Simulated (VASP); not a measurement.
GaGe3:

```xyz
4
Lattice="4.2785 0.0000 0.0000 0.0000 4.2785 0.0000 0.0000 0.0000 4.2785" Properties=species:S:1:pos:R:3 pbc="T T T"
Ga    0.0000    0.0000    0.0000
Ge    0.0000    2.1392    2.1392
Ge    2.1392    0.0000    2.1392
Ge    2.1392    2.1392    0.0000
```

Base run:

| Property | Result |
| --- | --- |
| Program | VASP 6.6.1 |
| Functional | LDA |
| Potentials or basis | VASP PAW LDA potentials, release 64 (Ga_d, Ge_d) |
| Cutoff | 500 eV |
| k mesh | 6 × 6 × 6 |
| Occupations | methfessel-paxton, width 0.1 eV |
| Spin | no spin polarisation |

Its results: band gap on the k mesh zero (an odd number of electrons rules out a gap without spin polarisation); pressure -4.8 GPa.

**Question.** The run is repeated on the same cell with these changes: functional from LDA to RPBE; potentials or basis from VASP PAW LDA potentials, release 64 (Ga_d, Ge_d) to VASP PAW PBE potentials, release 64 (Ga_d, Ge_d). What comes out?

**Answer.** Band gap on the k mesh zero (an odd number of electrons rules out a gap without spin polarisation); pressure 1.4 GPa.

Caveats: an odd number of electrons without spin polarisation forces a metal; a magnetic or distorted state may lie lower; the cell stands under tension (at least some runs); the PAW data sets were made with another functional, which shifts forces and pressure a little (at least some runs).

Wall-clock times with 4 atoms in the input: LDA single point, 31 s; RPBE single point, 35 s. They ran on one MPI rank of Intel Xeon 8481C. Launch command: `mpirun -np 1 vasp_std > vasp.out`. Each time covers all that its run computed. The hosts were shared with other jobs, which can slow a run.
